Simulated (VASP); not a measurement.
# OsSe (Imm2) in VASP: single point with PBEsol

Aim: the single point of OsSe with PBEsol.

All numbers are computed with VASP 6.6.1; they aren't measurements. Logs are shortened: lines on timing, memory, paths and dates and some standing lists are left out, and cuts for length are marked.

### 1 The cell of the first run

Symmetry: Imm2, No. 44, orthorhombic system. The conventional cell has a = 3.849 Å, b = 3.849 Å, c = 5.444 Å, α = 90.00°, β = 90.00°, γ = 90.00°. Os (site symmetry mm2) has 4 Se at 2.35 to 2.37 Å within 3.1 Å. Within 3.1 Å of Se (site symmetry mm2) lie 4 Os at 2.35 to 2.37 Å.

### 2 Single point, PBEsol, collinear spin (atom 1 (Os) moved 0.02 Å along z)

File INCAR:

```
SYSTEM = OsSe
  ALGO = Normal
  EDIFF = 1E-6
  ENCUT = 520
  GGA = PS
  ISIF = 2
  ISMEAR = 0
  ISPIN = 2
  LASPH = .True.
  LCHARG = .False.
  LMAXMIX = 4
  LORBIT = 11
  LREAL = .False.
  LWAVE = .False.
  MAGMOM = 0.05 0
  NBANDS = 18
  NELM = 150
  PREC = Accurate
  SIGMA = 0.05
```

File KPOINTS:

```
k-points
0
Gamma
  10 10 10
  0 0 0
```

File POSCAR:

```
OsSe
1.0
    0.0000000000      2.7219284179      2.7219284179
    2.7219284179      0.0000000000      2.7219284179
    2.7219284179      2.7219284179      0.0000000000
Os Se
1 1
Direct
    0.0036738659      0.0036738659     -0.0036738659
    0.2500000000      0.2500000000      0.2500000000
```

Potentials or basis: VASP PAW PBE potentials, release 64 (Os, Se).

On the command line:

```sh
$ cat potpaw_PBE.64/Os/POTCAR potpaw_PBE.64/Se/POTCAR > POTCAR
$ mpirun -np 1 vasp_std > vasp.out
```

OUTCAR:

```text
SYSTEM = OsSe
   EDIFF = 1E-6
   ENCUT = 520
   GGA = PS
   ISIF = 2
   ISMEAR = 0
   ISPIN = 2
   LASPH = .True.
   LORBIT = 11
   LREAL = .False.
   NELM = 150
   PREC = Accurate

 ion  position               nearest neighbor table
   1  0.004  0.004  0.996-   2 2.35   2 2.35   2 2.37   2 2.37
   2  0.250  0.250  0.250-   1 2.35   1 2.35   1 2.37   1 2.37

  LATTYP: Found a face centered cubic cell.
 ALAT       =     5.4438568358

  Lattice vectors:

 A1 = (   0.0000000000,   2.7219284179,   2.7219284179)
 A2 = (   2.7219284179,   0.0000000000,   2.7219284179)
 A3 = (   2.7219284179,   2.7219284179,   0.0000000000)

Analysis of symmetry for initial positions (statically):
=====================================================================
 Subroutine PRICEL returns:
 Original cell was already a primitive cell.

 Routine SETGRP: Setting up the symmetry group for a
 face centered cubic supercell.

 Subroutine GETGRP returns: Found  4 space group operations
 (whereof  4 operations were pure point group operations)
 out of a pool of 48 trial point group operations.

The static configuration has the point symmetry C_2v.

Analysis of symmetry for dynamics (positions and initial velocities):
=====================================================================
 Subroutine PRICEL returns:
 Original cell was already a primitive cell.

 Routine SETGRP: Setting up the symmetry group for a
 face centered cubic supercell.

 Subroutine GETGRP returns: Found  4 space group operations
 (whereof  4 operations were pure point group operations)
 out of a pool of 48 trial point group operations.

The dynamic configuration has the point symmetry C_2v.

Analysis of structural, dynamic, and magnetic symmetry:
=====================================================================
 Subroutine PRICEL returns:
 Original cell was already a primitive cell.

 Routine SETGRP: Setting up the symmetry group for a
 face centered cubic supercell.

 Subroutine GETGRP returns: Found  4 space group operations
 (whereof  4 operations were pure point group operations)
 out of a pool of 48 trial point group operations.

The overall configuration has the point symmetry C_2v.

 Subroutine INISYM returns: Found  4 space group operations
 (whereof  4 operations are pure point group operations),
 and found     1 'primitive' translations

----------------------------------------------------------------------------------------

                                     Primitive cell

  volume of cell :      40.3330

  direct lattice vectors                    reciprocal lattice vectors
     0.000000000  2.721928418  2.721928418    -0.183693295  0.183693295  0.183693295
     2.721928418  0.000000000  2.721928418     0.183693295 -0.183693295  0.183693295
     2.721928418  2.721928418  0.000000000     0.183693295  0.183693295 -0.183693295

  length of vectors
     3.849388084  3.849388084  3.849388084     0.318166120  0.318166120  0.318166120

  position of ions in fractional coordinates (direct lattice)
     0.003673866  0.003673866  0.996326134
     0.250000000  0.250000000  0.250000000

  ion indices of the primitive-cell ions
   primitive index   ion index
                 1           1
                 2           2

----------------------------------------------------------------------------------------

 KPOINTS: k-points

Automatic generation of k-mesh.
 Grid dimensions read from file:
 generate k-points for:   10   10   10

 Generating k-lattice:

  Cartesian coordinates                     Fractional coordinates (reciprocal lattice)
    -0.018369330  0.018369330  0.018369330     0.100000000  0.000000000  0.000000000
     0.018369330 -0.018369330  0.018369330     0.000000000  0.100000000  0.000000000
     0.018369330  0.018369330 -0.018369330     0.000000000  0.000000000  0.100000000

  Length of vectors
     0.031816612  0.031816612  0.031816612

  Shift w.r.t. Gamma in fractional coordinates (k-lattice)
     0.000000000  0.000000000  0.000000000

 Subroutine IBZKPT returns following result:
 ===========================================

 Found    171 irreducible k-points:

 Following reciprocal coordinates:
            Coordinates               Weight
  0.000000  0.000000  0.000000      1.000000
  0.100000  0.000000  0.000000      4.000000
  0.000000  0.000000  0.100000      4.000000
  0.200000  0.000000  0.000000      4.000000
  0.000000  0.000000  0.200000      4.000000
  0.300000  0.000000  0.000000      4.000000
[... 16 lines left out ...]
  0.000000  0.400000  0.100000      8.000000
  0.100000  0.000000  0.400000      8.000000
 [... further k-points ...]
   k-points           NKPTS =    171   k-points in BZ     NKDIM =    171   number of bands    NBANDS=     18
   number of dos      NEDOS =    301   number of ions     NIONS =      2
   total plane-waves  NPLWV =  27000
   dimension x,y,z NGX =    30 NGY =   30 NGZ =   30
   dimension x,y,z NGXF=    60 NGYF=   60 NGZF=   60
   ions per type =               1   1
   NGX,Y,Z   is equivalent  to a cutoff of  12.96, 12.96, 12.96 a.u.
   NGXF,Y,Z  is equivalent  to a cutoff of  25.91, 25.91, 25.91 a.u.
 SYSTEM =  OsSe
   PREC   = accura    normal or accurate (medium, high low for compatibility)
   ISTART =      0    job   : 0-new  1-cont  2-samecut
   ICHARG =      2    charge: 1-file 2-atom 10-const
   ISPIN  =      2    spin polarized calculation?
   LNONCOLLINEAR =      F non collinear calculations
   LSORBIT =      F    spin-orbit coupling
   LASPH  =      T    aspherical Exc in radial PAW
   ENCUT  =  520.0 eV  38.22 Ry    6.18 a.u.   7.16  7.16  7.16*2*pi/ulx,y,z
   NELM   =    150;   NELMIN=  2; NELMDL= -5     # of ELM steps
   EDIFF  = 0.1E-05   stopping-criterion for ELM
   LREAL  =      F    real-space projection
   EDIFFG = 0.1E-04   stopping-criterion for IOM
   NSW    =      0    number of steps for IOM
   IBRION =     -1    ionic relax: 0-MD 1-quasi-New 2-CG
   NFREE  =      0    steps in history (QN), initial steepest desc. (CG)
   ISIF   =      2    stress and relaxation
   ISYM   =      2    0-nonsym 1-usesym 2-fastsym
   POTIM  = 0.5000    time-step for ionic-motion
   TEBEG  =    0.0;   TEEND  =   0.0 temperature during run
   PSTRESS=    0.0 pullay stress
   NELECT =      14.0000    total number of electrons
   NUPDOWN=      -1.0000    fix difference up-down
   EMIN   =  10.00;   EMAX   =-10.00  energy-range for DOS
   EFERMI =   0.00;   METHOD = LEGACY
   ISMEAR =     0;   SIGMA  =   0.05  broadening in eV -4-tet -1-fermi 0-gaus
   EFERMI_NEDOS =   21; number of points for ismear=-14 and -15
   IALGO  =     38    algorithm
   IMIX   =      4    mixing-type and parameters
     AMIX     =   0.40;   BMIX     =  1.00
     AMIX_MAG =   1.60;   BMIX_MAG =  1.00
  volume/ion in A,a.u.               =      20.17       136.09
  Fermi-wavevector in a.u.,A,eV,Ry     =   1.150529  2.174184 18.010255  1.323716
  Thomas-Fermi vector in A             =   2.287192
   LORBIT       =     11    0 simple, 1 ext, 2 COOP (PROOUT), +10 PAW based schemes
   GGA     = PS    functional components
   LHFCALC =     F    Hartree Fock is set to
   AEXX    =    0.0000 exact exchange contribution
   IVDW    =     0    specifies the selected vdW correction
   LEPSILON=     F    determine dielectric tensor
   LRPA    =     F    only Hartree local field effects (RPA)
 spin polarized calculation
 Gauss-broadening in eV      SIGMA  =   0.05
  energy-cutoff  :      520.00
  volume of cell :       40.33
 maximum number of plane-waves:      1106
 NGX is ok and might be reduce to    30
   NGX = 15   NGY = 15   NGZ = 15

 number of electron      14.0000001 magnetization       0.0014811

 Free energy of the ion-electron system (eV)
  ---------------------------------------------------
  ext. energy  EPLUGINS =         0.00000000
  ---------------------------------------------------
  free energy    TOTEN  =       -14.65806882 eV

  energy without entropy =      -14.65456634  energy(sigma->0) =      -14.65631758

 E-fermi :   5.6023     XC(G=0): -11.0131

 val. band max:        5.5991506287   @ k =   0.5000   0.4000   0.1000
 cond. band min:       5.6078546003   @ k =   0.0000   0.4000   0.4000
 fundamental gap:      0.0087039717
 Fermi energy:         5.6023241593

 spin component 1

 k-point     1 :       0.0000    0.0000    0.0000
  band No.  band energies     occupation
      1     -10.3316      1.00000
      2      -0.4955      1.00000
      3      -0.4551      1.00000
      4      -0.4114      1.00000
      5       3.6735      1.00000
      6       3.6755      1.00000
[... 10 lines left out ...]
     17      19.3751      0.00000
     18      20.4201      0.00000
[... 463 lines left out ...]
 k-point    24 :       0.1000    0.0000    0.4000
  band No.  band energies     occupation
      1      -9.5149      1.00000
      2      -1.2922      1.00000
      3      -0.0756      1.00000
      4       0.0430      1.00000
      5       3.5334      1.00000
      6       3.9786      1.00000
[... 10 lines left out ...]
     17      22.7137      0.00000
     18      22.9172      0.00000

 [... further k-points ...]

 spin component 2

 k-point     1 :       0.0000    0.0000    0.0000
  band No.  band energies     occupation
      1     -10.3315      1.00000
      2      -0.4950      1.00000
      3      -0.4546      1.00000
      4      -0.4109      1.00000
      5       3.6742      1.00000
      6       3.6762      1.00000
[... 10 lines left out ...]
     17      19.3755      0.00000
     18      20.4190      0.00000
[... 463 lines left out ...]
 k-point    24 :       0.1000    0.0000    0.4000
  band No.  band energies     occupation
      1      -9.5148      1.00000
      2      -1.2918      1.00000
      3      -0.0752      1.00000
      4       0.0435      1.00000
      5       3.5341      1.00000
      6       3.9794      1.00000
[... 10 lines left out ...]
     17      22.7141      0.00000
     18      22.9175      0.00000

 [... further k-points ...]
[... 5 lines left out ...]
  --------------------------------------------------------------------------------------
  -------------------------------------------------------------------------------------
  Total        0.2817876      0.2817876      0.2782115      0.3455958      0.0000000      0.0000000
  in kB       11.1936676     11.1936676     11.0516103     13.7283679      0.0000000      0.0000000
  external PRESSURE =      11.1463151 kB  Pullay stress =       0.0000000 kB

 VOLUME and BASIS-vectors are now :
 -----------------------------------------------------------------------------
  energy-cutoff  :      520.00
  volume of cell :       40.33
      direct lattice vectors                 reciprocal lattice vectors
     0.000000000  2.721928418  2.721928418    -0.183693295  0.183693295  0.183693295
     2.721928418  0.000000000  2.721928418     0.183693295 -0.183693295  0.183693295
     2.721928418  2.721928418  0.000000000     0.183693295  0.183693295 -0.183693295

 POSITION                                       TOTAL-FORCE (eV/Angst)
 -----------------------------------------------------------------------------------
      2.72193      2.72193      0.02000         0.000000      0.000000     -0.344433
      1.36096      1.36096      1.36096         0.000000      0.000000      0.344433
 -----------------------------------------------------------------------------------
    total drift:                                0.000000      0.000000     -0.000040

  FREE ENERGIE OF THE ION-ELECTRON SYSTEM (eV)
  ---------------------------------------------------
  free  energy   TOTEN  =       -14.6580688204 eV

  energy  without entropy=      -14.6545663433  energy(sigma->0) =      -14.65631758

 total charge

# of ion       s       p       d       tot
------------------------------------------
    1        0.605   0.491   6.281   7.377
    2        1.420   2.335   0.209   3.965
--------------------------------------------------
tot          2.025   2.826   6.490  11.341

 magnetization (x)

# of ion       s       p       d       tot
------------------------------------------
    1        0.000   0.000   0.001   0.001
    2        0.000  -0.000   0.000   0.000
--------------------------------------------------
tot          0.000   0.000   0.001   0.001
```

Wall time 4.5 min (1 thread of Intel Xeon Platinum 8259CL at 2.50GHz (Skylake/Cascade Lake), shared host); peak memory 0.33 GiB.

Results:

```yaml
Free_energy: -14.6581 eV
Pressure: 1.1 GPa
Largest_force: 0.344 eV/Å
Band_gap_on_the_k_mesh: zero (filled and empty bands overlap)
Net_moment: 0.00 μB per cell
Valence_electrons_inside_the_program's_atomic_spheres: Os 7.38; Se 3.96
```

Forces on the atoms (eV/Å):
```
Os   0.000  0.000 -0.344
Se   0.000  0.000  0.344
```

Caveat: the cell differs from its parent crystal (atom 1 (Os) moved 0.02 Å along z); the PAW data sets were made with another functional, which shifts forces and pressure a little; spin-orbit coupling is left out, which moves the levels of the heavy elements.
